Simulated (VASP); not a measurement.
A run of VASP 6.6.1 is set up as follows.

File INCAR:

```
  PREC = Accurate
  ENCUT = 600
  EDIFF = 1E-6
  ISMEAR = -1
  SIGMA = 0.05
  LREAL = Auto
  LASPH = True
  NELM = 120
  ALGO = Normal
  ISIF = 2
  LWAVE = False
  LCHARG = False
  NBANDS = 186
  ISYM = 0
  GGA_COMPAT = False
```

Contents of KPOINTS:

```
Automatic mesh
0
Gamma
  1 1 1
  0.25 0.25 0.25
```

Contents of POSCAR:

```
BaZrO3
1.0
    8.3619610000      0.0000000000      0.0000000000
    0.0000000000      8.3619610000      0.0000000000
    0.0000000000      0.0000000000      8.3619610000
Ba Zr O
8 8 24
Direct
    0.0000000000      0.0000000000      0.0000000000
    0.0000000000      0.0000000000      0.5000000000
    0.0000000000      0.5000000000      0.0000000000
    0.0000000000      0.5000000000      0.5000000000
    0.5000000000      0.0000000000      0.0000000000
    0.5000000000      0.0000000000      0.5000000000
    0.5000000000      0.5000000000      0.0000000000
    0.5000000000      0.5000000000      0.5000000000
    0.2500000000      0.2500000000      0.2500000000
    0.2500000000      0.2500000000      0.7500000000
    0.2500000000      0.7500000000      0.2500000000
    0.2500000000      0.7500000000      0.7500000000
    0.7500000000      0.2500000000      0.2500000000
    0.7500000000      0.2500000000      0.7500000000
    0.7500000000      0.7500000000      0.2500000000
    0.7500000000      0.7500000000      0.7500000000
    0.2500000000      0.2500000000      0.0000000000
    0.2500000000      0.2500000000      0.5000000000
    0.2500000000      0.7500000000      0.0000000000
    0.2500000000      0.7500000000      0.5000000000
    0.7500000000      0.2500000000      0.0000000000
    0.7500000000      0.2500000000      0.5000000000
    0.7500000000      0.7500000000      0.0000000000
    0.7500000000      0.7500000000      0.5000000000
    0.0000000000      0.2500000000      0.2500000000
    0.0000000000      0.2500000000      0.7500000000
    0.0000000000      0.7500000000      0.2500000000
    0.0000000000      0.7500000000      0.7500000000
    0.5000000000      0.2500000000      0.2500000000
    0.5000000000      0.2500000000      0.7500000000
    0.5000000000      0.7500000000      0.2500000000
    0.5000000000      0.7500000000      0.7500000000
    0.2500000000      0.0000000000      0.2500000000
    0.2500000000      0.0000000000      0.7500000000
    0.2500000000      0.5000000000      0.2500000000
    0.2500000000      0.5000000000      0.7500000000
    0.7500000000      0.0000000000      0.2500000000
    0.7500000000      0.0000000000      0.7500000000
    0.7500000000      0.5000000000      0.2500000000
    0.7500000000      0.5000000000      0.7500000000
```

Potentials or basis: VASP PAW LDA potentials, release 64 (Ba_sv, Zr_sv, O).

Launch:

```sh
$ cat potpaw_LDA.64/Ba_sv/POTCAR potpaw_LDA.64/Zr_sv/POTCAR potpaw_LDA.64/O/POTCAR > POTCAR
$ mpirun -np 1 vasp_std > vasp.out
```

Problem. Estimate the band gap on the k mesh.

Solution. 3.93 eV.

Problem. Predict the pressure.

Solution. -2.8 GPa.

Caveat: spin-orbit coupling is left out, which moves the levels of the heavy elements; a shifted mesh leaves out Γ, where band edges can lie. A k mesh can miss the band edges.

Time and hardware: the LDA single point behind this (40 atoms in its input) took 24 min of wall time on one MPI rank of virtual AMD Turin. The host was shared, so the time is rough.
